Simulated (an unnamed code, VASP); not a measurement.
# One calculation of ScNb, two programs

File INCAR:

```
PREC     = Accurate       # precision mode
ENCUT    = 520            # plane-wave cutoff, eV
EDIFF    = 1E-6           # SCF threshold, eV
ISMEAR   = -1             # smearing method
SIGMA    = 0.05           # smearing width, eV
LREAL    = False          # projectors in reciprocal space
LASPH    = True           # aspherical terms in the spheres
NELM     = 60             # most SCF steps
ALGO     = Normal         # electronic algorithm
ISIF     = 2              # what is computed and relaxed
LWAVE    = False          # write WAVECAR
LCHARG   = False          # write CHGCAR
GGA      = PE             # functional
NBANDS   = 19             # bands
```

Contents of KPOINTS:

```
Automatic mesh
0
Gamma
  10 10 5
```

File POSCAR:

```
ScNb
1.0
    3.0030626305      0.0000000000      0.0000000000
   -1.5015313152      2.6007285271      0.0000000000
    0.0000000000      0.0000000000      4.9686507831
Nb Sc
1 1
Direct
    0.3333333333      0.6666666667      0.5000000000
    0.0000000000      0.0000000000      0.0000000000
```

input.yaml

```yaml
crystal:
  lattice:
    - [3.0030626305, 0.0, 0.0]
    - [-1.5015313152, 2.6007285271, 0.0]
    - [0.0, 0.0, 4.9686507831]
  atoms:
    - { symbol: Nb, position: [0.3333333333, 0.6666666667, 0.5] }
    - { symbol: Sc, position: [0.0, 0.0, 0.0] }
hamiltonian:
  xc: pbe
  pseudopotentials: { kind: paw }
kpoints:
  mp_grid: { grid: [10, 10, 5] }
scf:
  occupations: { method: fermi_dirac, width: 0.05 }
output:
  forces: true
  stress: true
  eigenvalues: true
  write_density: true
  write_potential: true
  elf: true
  volumetric_format: npy
```

Alike in both runs: task single point; functional PBE; k mesh 10 × 10 × 5; occupations fermi-dirac, width 0.05 eV; no spin polarisation.

|  | VASP | unnamed code |
| --- | --- | --- |
| version | VASP 6.6.1 | unnamed code |
| potentials or method | VASP PAW PBE potentials, release 64 (Nb_sv, Sc_sv) | unnamed-code PAW |
| plane-wave cutoff (eV) | 520 | 420 |
| valence electrons in the cell | 24 | 24 |

The unnamed code gave:

| Item | Value |
| --- | --- |
| gap on the k mesh at the Fermi level (eV) | none |
| pressure (GPa) | 6.8 |
| traceless stress, the component that is largest in VASP (GPa) | -0.25 |

**Question.** What did VASP give for the same quantities?

**Answer.** gap on the k mesh at the Fermi level (eV): none; pressure (GPa): 6.7; traceless stress, the component that is largest in VASP (GPa): -0.20.

A gap of «none» marks a metal or a gap that the smearing closes.

Cost of the runs:

- unnamed code: 6.8 s of wall time on 2 threads of an AMD EPYC (Zen 3), started by `dft run input.yaml --threads 2 --pin off --max-ram 5120MiB --backend cpu --events-out ev --progress --plain --runs-dir out`.

Each run was timed once on a shared host, so it is rough. A run may also have computed things that aren't shown. The unnamed code was a development build.
